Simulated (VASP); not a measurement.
# Zn7PdO8 (P3m1) in VASP: single point with PBEsol

Aim: the single point of Zn7PdO8 with PBEsol.

Everything below comes from runs of VASP 6.6.1. Logs are shortened: lines on timing, memory, paths and dates and some standing lists are left out, and cuts for length are marked.

### Step 1. The cell of the first run

It takes space group P3m1 (No. 156, trigonal). The conventional cell has a = 6.499 Å, b = 6.499 Å, c = 5.204 Å, α = 90.00°, β = 90.00°, γ = 120.00°. Pd (site symmetry 3m) has 4 O at 2.11 to 2.14 Å within 2.8 Å. Within 2.6 Å of Zn (site symmetry m) lie 4 O at 1.94 to 1.96 Å. Within 2.6 Å of Zn (site symmetry m) lie 4 O at 1.95 to 1.97 Å. Zn (site symmetry 3m) has 4 O at 1.97 Å within 2.6 Å. Within 2.6 Å of O (site symmetry 3m) lie 3 Zn at 1.97 Å and 1 Pd at 2.11 Å. O (site symmetry m) has 4 Zn at 1.96 to 1.97 Å within 2.6 Å. Within 2.6 Å of O (site symmetry m) lie 3 Zn at 1.94 to 1.95 Å and 1 Pd at 2.14 Å. O (site symmetry 3m) has 4 Zn at 1.96 to 1.97 Å within 2.6 Å.

### Step 2. Single point, PBEsol, collinear spin

File INCAR:

```
  ALGO = Normal
  EDIFF = 1E-6
  ENCUT = 520
  GGA = PS
  ISIF = 2
  ISMEAR = 0
  ISPIN = 2
  LASPH = T
  LCHARG = F
  LMAXMIX = 4
  LORBIT = 11
  LREAL = Auto
  LWAVE = F
  MAGMOM = 1.11 0.02 0.02 0.02 0.01 0.01 0.01 0 0.18 0 0 0 0.2 0.2 0.2 0
  NBANDS = 89
  NELM = 150
  PREC = Accurate
  SIGMA = 0.05
```

File KPOINTS:

```
k-points
0
Gamma
  3 3 3
```

File POSCAR:

```
Zn7PdO8
1.0
    6.4988000000      0.0000000000      0.0000000000
   -3.2494000000      5.6281259000      0.0000000000
    0.0000000000      0.0000000000      5.2038000000
Pd Zn O
1 7 8
Direct
    0.1666666667      0.3333333333      0.0055080751
    0.1625697746      0.8312848873      0.0021773686
    0.6687151127      0.3374302254      0.0021773686
    0.6687151127      0.8312848873      0.0021773686
    0.3364086065      0.1635913935      0.4987452301
    0.3364086065      0.6728172130      0.4987452301
    0.8271827870      0.1635913935      0.4987452301
    0.8333333333      0.6666666667      0.5005415688
    0.1666666667      0.3333333333      0.4101812877
    0.1645051593      0.8322525797      0.3793578361
    0.6677474203      0.3354948407      0.3793578361
    0.6677474203      0.8322525797      0.3793578361
    0.3467667830      0.1532332170      0.8734159128
    0.3467667830      0.6935335660      0.8734159128
    0.8064664340      0.1532332170      0.8734159128
    0.8333333333      0.6666666667      0.8794800252
```

Potentials or basis: VASP PAW PBE potentials, release 64 (Pd, Zn, O).

Started as:

```
cat potpaw_PBE.64/Pd/POTCAR potpaw_PBE.64/Zn/POTCAR potpaw_PBE.64/O/POTCAR > POTCAR
mpirun -np 1 vasp_std > vasp.out
```

OUTCAR:

```text
EDIFF = 1E-6
   ENCUT = 520
   GGA = PS
   ISIF = 2
   ISMEAR = 0
   ISPIN = 2
   LASPH = T
   LORBIT = 11
   LREAL = Auto
   NELM = 150
   PREC = Accurate

 ion  position               nearest neighbor table
   1  0.167  0.333  0.006-   9 2.11  13 2.14  15 2.14  14 2.14   5 3.20   7 3.20   6 3.20
   2  0.163  0.831  0.002-  14 1.94  13 1.94  16 1.96  10 1.96
   3  0.669  0.337  0.002-  13 1.94  15 1.94  16 1.96  11 1.96
   4  0.669  0.831  0.002-  14 1.94  15 1.94  16 1.96  12 1.96
   5  0.336  0.164  0.499-  13 1.95   9 1.97  11 1.97  10 1.97   1 3.20
   6  0.336  0.673  0.499-  14 1.95   9 1.97  12 1.97  10 1.97   1 3.20
   7  0.827  0.164  0.499-  15 1.95   9 1.97  11 1.97  12 1.97   1 3.20
   8  0.833  0.667  0.501-  12 1.97  10 1.97  11 1.97  16 1.97
   9  0.167  0.333  0.410-   5 1.97   7 1.97   6 1.97   1 2.11
  10  0.165  0.832  0.379-   2 1.96   6 1.97   5 1.97   8 1.97
  11  0.668  0.335  0.379-   3 1.96   5 1.97   7 1.97   8 1.97
  12  0.668  0.832  0.379-   4 1.96   6 1.97   7 1.97   8 1.97
  13  0.347  0.153  0.873-   3 1.94   2 1.94   5 1.95   1 2.14
  14  0.347  0.694  0.873-   4 1.94   2 1.94   6 1.95   1 2.14
  15  0.806  0.153  0.873-   3 1.94   4 1.94   7 1.95   1 2.14
  16  0.833  0.667  0.879-   4 1.96   2 1.96   3 1.96   8 1.97

  LATTYP: Found a hexagonal cell.
 ALAT       =     6.4988000000
 C/A-ratio  =     0.8007324429

  Lattice vectors:

 A1 = (   6.4988000000,   0.0000000000,   0.0000000000)
 A2 = (  -3.2494000000,   5.6281259000,   0.0000000000)
 A3 = (   0.0000000000,   0.0000000000,   5.2038000000)

Analysis of symmetry for initial positions (statically):
=====================================================================
 Subroutine PRICEL returns:
 Original cell was already a primitive cell.

 Routine SETGRP: Setting up the symmetry group for a
 hexagonal supercell.

 Subroutine GETGRP returns: Found  6 space group operations
 (whereof  2 operations were pure point group operations)
 out of a pool of 24 trial point group operations.

The static configuration has the point symmetry C_1h.
 The point group associated with its full space group is C_3v.

Analysis of symmetry for dynamics (positions and initial velocities):
=====================================================================
 Subroutine PRICEL returns:
 Original cell was already a primitive cell.

 Routine SETGRP: Setting up the symmetry group for a
 hexagonal supercell.

 Subroutine GETGRP returns: Found  6 space group operations
 (whereof  2 operations were pure point group operations)
 out of a pool of 24 trial point group operations.

The dynamic configuration has the point symmetry C_1h.
 The point group associated with its full space group is C_3v.

Analysis of structural, dynamic, and magnetic symmetry:
[... 169 lines left out ...]

 E-fermi :   2.5819     XC(G=0): -11.3387

 val. band max:        2.5630961076   @ k =   0.3333   0.3333   0.0000
 cond. band min:       2.5876535488   @ k =   0.0000   0.0000   0.0000
 fundamental gap:      0.0245574413
 Fermi energy:         2.5818777329

 spin component 1

 k-point     1 :       0.0000    0.0000    0.0000
  band No.  band energies     occupation
      1     -16.5318      1.00000
      2     -15.9126      1.00000
      3     -15.8431      1.00000
      4     -15.8431      1.00000
      5     -15.7795      1.00000
      6     -15.6141      1.00000
[... 591 lines left out ...]
     82       9.7918      0.00000
     83      10.4867      0.00000
 Fermi energy:         2.5818777329

 spin component 2

 k-point     1 :       0.0000    0.0000    0.0000
  band No.  band energies     occupation
      1     -16.4021      1.00000
      2     -15.7358      1.00000
      3     -15.7000      1.00000
      4     -15.7000      1.00000
      5     -15.6102      1.00000
      6     -15.5145      1.00000
[... 591 lines left out ...]
     82       9.9105      0.00000
     83      10.5168      0.00000
 [bands above 83 left out]

------------------------ aborting loop because EDIFF is reached ----------------------------------------

  FORCE on cell =-STRESS in cart. coord.  units (eV):
  Direction    XX          YY          ZZ          XY          YZ          ZX
  --------------------------------------------------------------------------------------
  -------------------------------------------------------------------------------------
  Total        3.7624662      3.7624662      5.0074084     -0.0000000      0.0000000      0.0000000
  in kB       31.6712802     31.6712803     42.1508197     -0.0000000      0.0000000      0.0000000
  external PRESSURE =      35.1644601 kB  Pullay stress =       0.0000000 kB

 VOLUME and BASIS-vectors are now :
 -----------------------------------------------------------------------------
  energy-cutoff  :      520.00
  volume of cell :      190.33
      direct lattice vectors                 reciprocal lattice vectors
     6.498800000  0.000000000  0.000000000     0.153874561  0.088839519  0.000000000
    -3.249400000  5.628125900  0.000000000     0.000000000  0.177679039  0.000000000
     0.000000000  0.000000000  5.203800000     0.000000000  0.000000000  0.192167262

 POSITION                                       TOTAL-FORCE (eV/Angst)
 -----------------------------------------------------------------------------------
      0.00000      1.87604      0.02866        -0.000000     -0.000000     -0.471301
     -1.64467      4.67858      0.01133        -0.028364     -0.016376      0.045509
      3.24940      1.89910      0.01133        -0.000000      0.032752      0.045509
      1.64467      4.67858      0.01133         0.028364     -0.016376      0.045509
      1.65468      0.92071      2.59537        -0.007317      0.004224     -0.007724
      0.00000      3.78670      2.59537        -0.000000     -0.008448     -0.007724
[... 8 lines left out ...]
      4.74315      0.86242      4.54508         0.204333      0.117972      0.043397
      3.24940      3.75208      4.57664        -0.000000     -0.000000     -0.007445
 -----------------------------------------------------------------------------------
    total drift:                                0.000015     -0.000008     -0.011947

  FREE ENERGIE OF THE ION-ELECTRON SYSTEM (eV)
  ---------------------------------------------------
  free  energy   TOTEN  =       -77.6451401196 eV

  energy  without entropy=      -77.6371773379  energy(sigma->0) =      -77.64115873

 total charge

# of ion       s       p       d       tot
------------------------------------------
    1        0.365   0.441   8.387   9.193
    2        0.475   0.531   9.909  10.916
    3        0.475   0.531   9.909  10.916
    4        0.475   0.531   9.909  10.916
    5        0.469   0.511   9.906  10.886
    6        0.469   0.511   9.906  10.886
[... 8 lines left out ...]
   15        1.554   3.416   0.000   4.970
   16        1.545   3.446   0.000   4.991
--------------------------------------------------
tot         16.060  31.503  77.739 125.302

 magnetization (x)

# of ion       s       p       d       tot
------------------------------------------
    1       -0.003   0.057   1.120   1.175
    2       -0.002  -0.001   0.016   0.013
    3       -0.002  -0.001   0.016   0.013
    4       -0.002  -0.001   0.016   0.013
    5       -0.001  -0.000   0.010   0.009
    6       -0.001  -0.000   0.010   0.009
[... 8 lines left out ...]
   15        0.005   0.167   0.000   0.171
   16       -0.000   0.001   0.000   0.001
--------------------------------------------------
tot          0.006   0.714   1.199   1.919
```

stdout:

```text
POSCAR found type information on POSCAR PdZnO
 POSCAR found :  3 types and      16 ions
 scaLAPACK will be used
 -----------------------------------------------------------------------------
|                                                                             |
|                                                                             |
|     You enforced a specific xc type in the INCAR file but a different       |
|     I HOPE YOU KNOW WHAT YOU ARE DOING!                                     |
|                                                                             |
 -----------------------------------------------------------------------------

 LDA part: xc-table for (Slater+PW92), standard interpolation
 POSCAR, INCAR and KPOINTS ok, starting setup
 FFT: planning ... GRIDC
 FFT: planning ... GRID_SOFT
 FFT: planning ... GRID
 WAVECAR not read
 entering main loop
```

Run time: 7.4 min. Hardware: 1 thread of Intel Xeon 8481C, shared host; peak memory 0.46 GiB.

What came out:

| Item | Value |
| --- | --- |
| Free energy | -77.6451 eV |
| Pressure | 3.5 GPa |
| Largest force | 0.471 eV/Å |
| Net moment | 2.07 μB per cell |
| Site moments | Pd +1.18; Zn +0.01, +0.00 (each value once); O +0.16, +0.00, +0.17 (each value once) μB |
| Valence electrons inside the program's atomic spheres | Pd 9.19; Zn 10.92, 10.89, 10.88 (each value once); O 4.96, 4.99, 4.97 (each value once) |

Forces on the atoms (eV/Å):
```
Pd   0.000  0.000 -0.471
Zn  -0.028 -0.016  0.046
Zn   0.000  0.033  0.046
Zn   0.028 -0.016  0.046
Zn  -0.007  0.004 -0.008
Zn   0.000 -0.008 -0.008
Zn   0.007  0.004 -0.008
Zn   0.000  0.000 -0.004
O    0.000  0.000  0.266
O   -0.008 -0.005 -0.009
O    0.000  0.009 -0.009
O    0.008 -0.005 -0.009
O   -0.204  0.118  0.043
O    0.000 -0.236  0.043
O    0.204  0.118  0.043
O    0.000  0.000 -0.007
```

Stress tensor (GPa, compression positive):
```
3.17 0.00 0.00
0.00 3.17 0.00
0.00 0.00 4.22
```

Caveat: the k points lie up to 0.40 Å⁻¹ apart; the PAW data sets were made with another functional, which shifts forces and pressure a little.
